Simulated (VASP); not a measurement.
Wanted: the native input for a VASP 6.6.1 run.

* Task: single point
* Functional: LDA
* Potentials or basis: VASP PAW LDA potentials, release 64 (Si)
* Cutoff: 500 eV
* k mesh: 6 × 6 × 6
* Occupations: fermi-dirac, width 0.1 eV
* Spin: no spin polarisation
* Dipole correction: no
* Further INCAR settings: ALGO = Normal; EDIFF = 1e-06; NBANDS = 8

The structure of Si lies in POSCAR:

```
Si
1.0
    0.0000000000      3.3092200000      3.3092200000
    3.3092200000      0.0000000000      3.3092200000
    3.3092200000      3.3092200000      0.0000000000
Si
1
Direct
    0.0000000000      0.0000000000      0.0000000000
```

The input as run:

INCAR

```
PREC = Accurate
ENCUT = 500
EDIFF = 1E-6
ISMEAR = -1
SIGMA = 0.1
LREAL = F
LASPH = T
NELM = 120
ALGO = Normal
ISIF = 2
LWAVE = F
LCHARG = F
GGA = CA
NBANDS = 8
GGA_COMPAT = F
```

KPOINTS

```
regular mesh
0
Gamma
  6 6 6
```

Potentials or basis: VASP PAW LDA potentials, release 64 (Si).

Command:

```console
$ cat potpaw_LDA.64/Si/POTCAR > POTCAR
$ mpirun -np 1 vasp_std > vasp.out
```

Results of the run:

```
Pressure               : -5.0 GPa
Band gap on the k mesh : zero (band 2 reaches -0.16 eV, above the bottom of band 3 at -1.78 eV)
```

It took 6.6 s on 1 thread of Intel(R) Xeon(R) Platinum 8259CL CPU @ 2.50GHz (Skylake/Cascade Lake), on a shared host, peak memory 0.15 GiB.
